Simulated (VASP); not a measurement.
Ta2N, 3 atoms in the cell. The typed cell holds 3 atoms: a = 2.706 Å, b = 3.210 Å, c = 4.816 Å, α = 91.45°, β = 89.14°, γ = 114.73°.  This cell differs from its parent crystal: atoms moved at random and the cell strained at random.

```yaml
Program: VASP 6.6.1
Task: single point
Functional: PBE
Potentials_or_basis: VASP PAW PBE potentials, release 64 (Ta_pv, N)
Cutoff: 520 eV
k_mesh: 12 × 12 × 8
Occupations: gaussian, width 0.15 eV
Spin: no spin polarisation
Dipole_correction: no
Further_INCAR_settings: ALGO = Normal; EDIFF = 1e-06; NBANDS = 20
```

Potentials or basis: VASP PAW PBE potentials, release 64 (Ta_pv, N).

Run with:

```bash
$ cat potpaw_PBE.64/Ta_pv/POTCAR potpaw_PBE.64/N/POTCAR > POTCAR
$ mpirun -np 1 vasp_std > vasp.out
```

Hardware: 1 thread of AMD EPYC 7R13 Processor (Zen 3), on a shared host.

Task: How long does it take, and how much memory?

Result: Run time: 4.6 min on 1 thread of AMD EPYC 7R13 Processor (Zen 3), with other jobs on the host, peak memory 0.44 GiB. Counts: scf iterations 13, k points 580.
